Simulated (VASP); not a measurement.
## Ge: single point with PBE

Ge:

```
Ge
1.0
    -1.60842    1.60842    1.87318
     1.60842   -1.60842    1.87318
     1.60842    1.60842   -1.87318
Ge
1
Direct
  0.50000 0.50000 0.00000
```

| Quantity | Value |
| --- | --- |
| Program | VASP 6.6.1 |
| Task | single point |
| Functional | PBE |
| Potentials or basis | VASP PAW PBE potentials, release 64 (Ge_d) |
| Cutoff | 500 eV |
| k mesh | 7 × 7 × 7 |
| Occupations | fermi-dirac, width 0.03 eV |
| Spin | no spin polarisation |
| Dipole correction | no |
| Further INCAR settings | ALGO = Normal; EDIFF = 1e-06; NBANDS = 13 |

* Pressure: 0.5 GPa
* Band gap on the k mesh: zero (bands 7 and 8 overlap by 10.99 eV)

Stress tensor (GPa, compression positive):
```
 1.86  0.00  0.00
 0.00  1.86  0.00
 0.00  0.00 -2.17
```

Levels at points of the mesh, in eV from the Fermi level:
| k point | band 5 | band 6 | band 7 | band 8 | band 9 | band 10 |
| --- | --- | --- | --- | --- | --- | --- |
| (0.00, 0.00, 0.00) | -24.78 | -13.09 | 8.46 | 8.76 | 8.76 | 13.78 |

Run time: 14 s on 1 thread of Intel(R) Xeon(R) Processor (Emerald Rapids), on a shared host, peak memory 0.14 GiB.

Caveat: the k points lie up to 0.37 Å⁻¹ apart, too coarse for converged energies and pressures of a metal.
